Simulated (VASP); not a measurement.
# AlCo (P4mm) in VASP: notebook

Runs on AlCo. Level: PBEsol. Tasks: single point.

Everything below comes from runs of VASP 6.6.1. Logs are shortened: lines on timing, memory, paths and dates and some standing lists are left out, and cuts for length are marked.

## Step 1: The cell of the first run

It takes space group P4mm (No. 99, tetragonal). Conventional cell: a = 2.823 Å, b = 2.823 Å, c = 11.468 Å, α = 90.00°, β = 90.00°, γ = 90.00°. Within 3.2 Å of Al (site symmetry 4mm) lie 8 Co at 2.44 Å and 5 Al at 2.82 Å. Al (site symmetry 4mm) has 8 Co at 2.44 Å and 6 Al at 2.82 Å within 3.2 Å. Al (site symmetry 4mm) has 4 Co at 2.44 Å and 5 Al at 2.82 Å within 3.2 Å. Within 3.2 Å of Co (site symmetry 4mm) lie 4 Al at 2.44 Å and 5 Co at 2.82 Å. Co (site symmetry 4mm) has 8 Al at 2.44 Å and 6 Co at 2.82 Å within 3.2 Å. Co (site symmetry 4mm) has 8 Al at 2.44 Å and 5 Co at 2.82 Å within 3.2 Å.

## Step 2: Single point, PBEsol (the distance across one plane changed)

The input, INCAR:

```
PREC = Accurate
ENCUT = 520
EDIFF = 1E-6
ISMEAR = 0
SIGMA = 0.15
LREAL = False
LASPH = True
NELM = 100
ALGO = Fast
ISIF = 2
LWAVE = False
LCHARG = True
GGA = PS
LELF = True
LVHAR = True
NBANDS = 27
```

The input, KPOINTS:

```
Automatic mesh
0
Gamma
  21 21 7
```

The input, POSCAR:

```
AlCo
1.0
    0.0000000000     -2.8225855369      0.0000000000
    0.0000000000      0.0000000000     -2.8225855369
   11.4677566106      0.0000000000      0.0000000000
Al Co
3 3
Direct
    1.0000000000      1.0000000000      0.1845869332
    1.0000000000      1.0000000000      0.4307192529
    1.0000000000      1.0000000000      0.6768515727
    0.5000000000      0.5000000000      0.0615207733
    0.5000000000      0.5000000000      0.3076530931
    0.5000000000      0.5000000000      0.5537854128
```

Potentials or basis: VASP PAW PBE potentials, release 64 (Al, Co).

On the command line:

```
cat potpaw_PBE.64/Al/POTCAR potpaw_PBE.64/Co/POTCAR > POTCAR
mpirun -np 1 vasp_std > vasp.out
```

OUTCAR:

```text
PREC = Accurate
   ENCUT = 520
   EDIFF = 1E-6
   ISMEAR = 0
   LREAL = False
   LASPH = True
   NELM = 100
   ISIF = 2
   GGA = PS

 ion  position               nearest neighbor table
   1  0.000  0.000  0.185-   4 2.44   5 2.44   4 2.44   5 2.44   4 2.44   5 2.44   4 2.44   5 2.44
                             2 2.82
   2  0.000  0.000  0.431-   5 2.44   5 2.44   5 2.44   5 2.44   6 2.44   6 2.44   6 2.44   6 2.44
                             1 2.82   3 2.82
   3  0.000  0.000  0.677-   6 2.44   6 2.44   6 2.44   6 2.44   2 2.82
   4  0.500  0.500  0.062-   1 2.44   1 2.44   1 2.44   1 2.44   5 2.82
   5  0.500  0.500  0.308-   2 2.44   2 2.44   2 2.44   2 2.44   1 2.44   1 2.44   1 2.44   1 2.44
                             6 2.82   4 2.82
   6  0.500  0.500  0.554-   3 2.44   3 2.44   3 2.44   3 2.44   2 2.44   2 2.44   2 2.44   2 2.44
                             5 2.82

  LATTYP: Found a simple tetragonal cell.
 ALAT       =     2.8225855369
 C/A-ratio  =     4.0628553008

  Lattice vectors:

 A1 = (   0.0000000000,  -2.8225855369,   0.0000000000)
 A2 = (   0.0000000000,   0.0000000000,  -2.8225855369)
 A3 = (  11.4677566106,   0.0000000000,   0.0000000000)

Analysis of symmetry for initial positions (statically):
=====================================================================
 Subroutine PRICEL returns:
 Original cell was already a primitive cell.

 Routine SETGRP: Setting up the symmetry group for a
 simple tetragonal supercell.

 Subroutine GETGRP returns: Found  8 space group operations
 (whereof  8 operations were pure point group operations)
 out of a pool of 16 trial point group operations.

The static configuration has the point symmetry C_4v.

Analysis of symmetry for dynamics (positions and initial velocities):
=====================================================================
 Subroutine PRICEL returns:
 Original cell was already a primitive cell.

 Routine SETGRP: Setting up the symmetry group for a
 simple tetragonal supercell.

 Subroutine GETGRP returns: Found  8 space group operations
 (whereof  8 operations were pure point group operations)
 out of a pool of 16 trial point group operations.

The dynamic configuration has the point symmetry C_4v.

 Subroutine INISYM returns: Found  8 space group operations
 (whereof  8 operations are pure point group operations),
 and found     1 'primitive' translations

----------------------------------------------------------------------------------------

                                     Primitive cell

  volume of cell :      91.3635

  direct lattice vectors                    reciprocal lattice vectors
     0.000000000 -2.822585537  0.000000000     0.000000000 -0.354285100  0.000000000
     0.000000000  0.000000000 -2.822585537     0.000000000  0.000000000 -0.354285100
    11.467756611  0.000000000  0.000000000     0.087201014  0.000000000  0.000000000

  length of vectors
     2.822585537  2.822585537 11.467756611     0.354285100  0.354285100  0.087201014

  position of ions in fractional coordinates (direct lattice)
     0.000000000  0.000000000  0.184586933
     0.000000000  0.000000000  0.430719253
     0.000000000  0.000000000  0.676851573
     0.500000000  0.500000000  0.061520773
     0.500000000  0.500000000  0.307653093
     0.500000000  0.500000000  0.553785413

  ion indices of the primitive-cell ions
   primitive index   ion index
                 1           1
                 2           2
                 3           3
                 4           4
                 5           5
                 6           6

----------------------------------------------------------------------------------------

 KPOINTS: Automatic mesh

Automatic generation of k-mesh.
 Grid dimensions read from file:
 generate k-points for:   21   21    7

 Generating k-lattice:

  Cartesian coordinates                     Fractional coordinates (reciprocal lattice)
     0.000000000 -0.016870719  0.000000000     0.047619048  0.000000000  0.000000000
     0.000000000  0.000000000 -0.016870719     0.000000000  0.047619048  0.000000000
     0.012457288  0.000000000  0.000000000     0.000000000  0.000000000  0.142857143

  Length of vectors
     0.016870719  0.016870719  0.012457288

  Shift w.r.t. Gamma in fractional coordinates (k-lattice)
     0.000000000  0.000000000  0.000000000

 Subroutine IBZKPT returns following result:
 ===========================================

 Found    264 irreducible k-points:

 Following reciprocal coordinates:
            Coordinates               Weight
  0.000000  0.000000  0.000000      1.000000
  0.047619  0.000000  0.000000      4.000000
  0.095238  0.000000  0.000000      4.000000
  0.142857  0.000000  0.000000      4.000000
  0.190476  0.000000  0.000000      4.000000
  0.238095  0.000000  0.000000      4.000000
[... 16 lines left out ...]
  0.142857  0.095238  0.000000      8.000000
  0.190476  0.095238  0.000000      8.000000
 [... further k-points ...]
   k-points           NKPTS =    264   k-points in BZ     NKDIM =    264   number of bands    NBANDS=     27
   number of dos      NEDOS =    301   number of ions     NIONS =      6
   total plane-waves  NPLWV =  51840
   dimension x,y,z NGX =    24 NGY =   24 NGZ =   90
   dimension x,y,z NGXF=    48 NGYF=   48 NGZF=  180
   ions per type =               3   3
   NGX,Y,Z   is equivalent  to a cutoff of  14.14, 14.14, 13.05 a.u.
   NGXF,Y,Z  is equivalent  to a cutoff of  28.27, 28.27, 26.09 a.u.
 SYSTEM =  unknown system
   PREC   = accura    normal or accurate (medium, high low for compatibility)
   ISTART =      0    job   : 0-new  1-cont  2-samecut
   ICHARG =      2    charge: 1-file 2-atom 10-const
   ISPIN  =      1    spin polarized calculation?
   LNONCOLLINEAR =      F non collinear calculations
   LSORBIT =      F    spin-orbit coupling
   LASPH  =      T    aspherical Exc in radial PAW
   ENCUT  =  520.0 eV  38.22 Ry    6.18 a.u.   5.25  5.25 21.32*2*pi/ulx,y,z
   NELM   =    100;   NELMIN=  2; NELMDL= -5     # of ELM steps
   EDIFF  = 0.1E-05   stopping-criterion for ELM
   LREAL  =      F    real-space projection
   EDIFFG = 0.1E-04   stopping-criterion for IOM
   NSW    =      0    number of steps for IOM
   IBRION =     -1    ionic relax: 0-MD 1-quasi-New 2-CG
   NFREE  =      0    steps in history (QN), initial steepest desc. (CG)
   ISIF   =      2    stress and relaxation
   ISYM   =      2    0-nonsym 1-usesym 2-fastsym
   POTIM  = 0.5000    time-step for ionic-motion
   TEBEG  =    0.0;   TEEND  =   0.0 temperature during run
   PSTRESS=    0.0 pullay stress
   NELECT =      36.0000    total number of electrons
   NUPDOWN=      -1.0000    fix difference up-down
   EMIN   =  10.00;   EMAX   =-10.00  energy-range for DOS
   EFERMI =   0.00;   METHOD = LEGACY
   ISMEAR =     0;   SIGMA  =   0.15  broadening in eV -4-tet -1-fermi 0-gaus
   EFERMI_NEDOS =   21; number of points for ismear=-14 and -15
   IALGO  =     68    algorithm
   IMIX   =      4    mixing-type and parameters
     AMIX     =   0.40;   BMIX     =  1.00
     AMIX_MAG =   1.60;   BMIX_MAG =  1.00
  volume/ion in A,a.u.               =      15.23       102.76
  Fermi-wavevector in a.u.,A,eV,Ry     =   1.200194  2.268038 19.598723  1.440466
  Thomas-Fermi vector in A             =   2.336036
   LORBIT       =      0    0 simple, 1 ext, 2 COOP (PROOUT), +10 PAW based schemes
   GGA     = PS    functional components
   LHFCALC =     F    Hartree Fock is set to
   AEXX    =    0.0000 exact exchange contribution
   IVDW    =     0    specifies the selected vdW correction
   LEPSILON=     F    determine dielectric tensor
   LRPA    =     F    only Hartree local field effects (RPA)
 non-spin polarized calculation
 RMM-DIIS sequential band-by-band and
 Gauss-broadening in eV      SIGMA  =   0.15
  energy-cutoff  :      520.00
  volume of cell :       91.36
 maximum number of plane-waves:      2499
 NGX is ok and might be reduce to    24

 number of electron      35.9999991 magnetization

 Free energy of the ion-electron system (eV)
  ---------------------------------------------------
  ext. energy  EPLUGINS =         0.00000000
  ---------------------------------------------------
  free energy    TOTEN  =       -36.10135213 eV

  energy without entropy =      -36.03265088  energy(sigma->0) =      -36.06700151

 E-fermi :   7.0036     XC(G=0): -10.6268

 val. band max:        7.0035188232   @ k =   0.4762   0.1905   0.2857
 cond. band min:       7.0066693464   @ k =   0.4286   0.0476   0.2857
 fundamental gap:      0.0031505232
 Fermi energy:         7.0036004379

 k-point     1 :       0.0000    0.0000    0.0000
  band No.  band energies     occupation
      1      -3.7605      2.00000
      2      -2.4476      2.00000
      3      -0.5959      2.00000
      4       1.7176      2.00000
      5       3.3494      2.00000
      6       4.0127      2.00000
[... 19 lines left out ...]
     26      15.1669      0.00000
     27      15.6503      0.00000

 k-point     2 :       0.0476    0.0000    0.0000
  band No.  band energies     occupation
      1      -3.7170      2.00000
      2      -2.4056      2.00000
      3      -0.5605      2.00000
      4       1.7565      2.00000
      5       3.3729      2.00000
      6       4.0154      2.00000
[... 19 lines left out ...]
     26      15.2213      0.00000
     27      15.2574      0.00000

 k-point     3 :       0.0952    0.0000    0.0000
  band No.  band energies     occupation
      1      -3.5866      2.00000
      2      -2.2802      2.00000
      3      -0.4551      2.00000
      4       1.8723      2.00000
      5       3.4415      2.00000
      6       4.0186      2.00000
[... 19 lines left out ...]
     26      14.5255      0.00000
     27      15.3830      0.00000

 k-point     4 :       0.1429    0.0000    0.0000
  band No.  band energies     occupation
      1      -3.3705      2.00000
      2      -2.0726      2.00000
      3      -0.2821      2.00000
      4       2.0620      2.00000
      5       3.5491      2.00000
      6       4.0066      2.00000
[... 19 lines left out ...]
     26      14.1832      0.00000
     27      15.6443      0.00000

 k-point     5 :       0.1905    0.0000    0.0000
  band No.  band energies     occupation
      1      -3.0706      2.00000
      2      -1.7851      2.00000
      3      -0.0460      2.00000
      4       2.3198      2.00000
      5       3.6831      2.00000
      6       3.9495      2.00000
[... 19 lines left out ...]
     26      14.5644      0.00000
     27      15.1668      0.00000

 k-point     6 :       0.2381    0.0000    0.0000
  band No.  band energies     occupation
      1      -2.6896      2.00000
      2      -1.4212      2.00000
      3       0.2466      2.00000
      4       2.6362      2.00000
      5       3.7628      2.00000
      6       3.8611      2.00000
[... 444 lines left out ...]
      1       0.2663      2.00000
      2       1.0333      2.00000
      3       1.2586      2.00000
      4       1.9299      2.00000
      5       2.1706      2.00000
      6       3.6632      2.00000
[... 19 lines left out ...]
     26      13.7900      0.00000
     27      14.5297      0.00000

 k-point    22 :       0.0952    0.0952    0.0000
  band No.  band energies     occupation
      1      -3.4137      2.00000
      2      -2.1140      2.00000
      3      -0.3158      2.00000
      4       2.0245      2.00000
      5       3.5308      2.00000
      6       4.0366      2.00000
[... 19 lines left out ...]
     26      14.1616      0.00000
     27      14.2243      0.00000

 k-point    23 :       0.1429    0.0952    0.0000
  band No.  band energies     occupation
      1      -3.1991      2.00000
      2      -1.9080      2.00000
      3      -0.1447      2.00000
      4       2.2106      2.00000
      5       3.6343      2.00000
      6       4.0399      2.00000
[... 19 lines left out ...]
     26      13.6155      0.00000
     27      14.0969      0.00000

 k-point    24 :       0.1905    0.0952    0.0000
  band No.  band energies     occupation
      1      -2.9013      2.00000
      2      -1.6229      2.00000
      3       0.0887      2.00000
      4       2.4626      2.00000
      5       3.7605      2.00000
      6       4.0034      2.00000
[... 19 lines left out ...]
     26      13.0239      0.00000
     27      14.2886      0.00000

 [... further k-points ...]
[... 5 lines left out ...]
  --------------------------------------------------------------------------------------
  -------------------------------------------------------------------------------------
  Total       -2.0036833     -3.1370196     -3.1370196     -0.0000000      0.0000000      0.0000000
  in kB      -35.1371861    -55.0117070    -55.0117070     -0.0000000      0.0000000      0.0000000
  external PRESSURE =     -48.3868667 kB  Pullay stress =       0.0000000 kB

 VOLUME and BASIS-vectors are now :
 -----------------------------------------------------------------------------
  energy-cutoff  :      520.00
  volume of cell :       91.36
      direct lattice vectors                 reciprocal lattice vectors
     0.000000000 -2.822585537  0.000000000     0.000000000 -0.354285100  0.000000000
     0.000000000  0.000000000 -2.822585537     0.000000000  0.000000000 -0.354285100
    11.467756611  0.000000000  0.000000000     0.087201014  0.000000000  0.000000000

 POSITION                                       TOTAL-FORCE (eV/Angst)
 -----------------------------------------------------------------------------------
      2.11680      0.00000      0.00000        -0.872029     -0.000000     -0.000000
      4.93938      0.00000      0.00000        -0.298618     -0.000000      0.000000
      7.76197      0.00000      0.00000        -0.112333     -0.000000     -0.000000
      0.70551     -1.41129     -1.41129         0.387720      0.000000     -0.000000
      3.52809     -1.41129     -1.41129         0.175590     -0.000000     -0.000000
      6.35068     -1.41129     -1.41129         0.719669      0.000000     -0.000000
 -----------------------------------------------------------------------------------
    total drift:                               -0.001586     -0.000000      0.000000

  FREE ENERGIE OF THE ION-ELECTRON SYSTEM (eV)
  ---------------------------------------------------
  free  energy   TOTEN  =       -36.1013521295 eV

  energy  without entropy=      -36.0326508835  energy(sigma->0) =      -36.06700151
```

Run time: 8.1 min. Hardware: 1 thread of Intel Xeon 6975P-C (Granite Rapids), shared host; peak memory 0.62 GiB.

What came out:

| Item | Value |
| --- | --- |
| Free energy | -36.1014 eV |
| Pressure | -4.8 GPa |
| Largest force | 0.872 eV/Å |
| Band gap on the k mesh | zero (bands 18 and 19 overlap by 0.67 eV) |

Forces on the atoms (eV/Å):
```
Al  -0.872  0.000  0.000
Al  -0.299  0.000  0.000
Al  -0.112  0.000  0.000
Co   0.388  0.000  0.000
Co   0.176  0.000  0.000
Co   0.720  0.000  0.000
```

Stress tensor (GPa, compression positive):
```
-3.51  0.00  0.00
 0.00 -5.50  0.00
 0.00  0.00 -5.50
```

Caveat: the cell differs from its parent crystal (the distance across one plane changed); the cell stands under tension; the PAW data sets were made with another functional, which shifts forces and pressure a little; the run has no spin polarisation. Spin polarisation is off, so any magnetic state and its effect on volume and gap are missing.

[end of part 1 of 2]
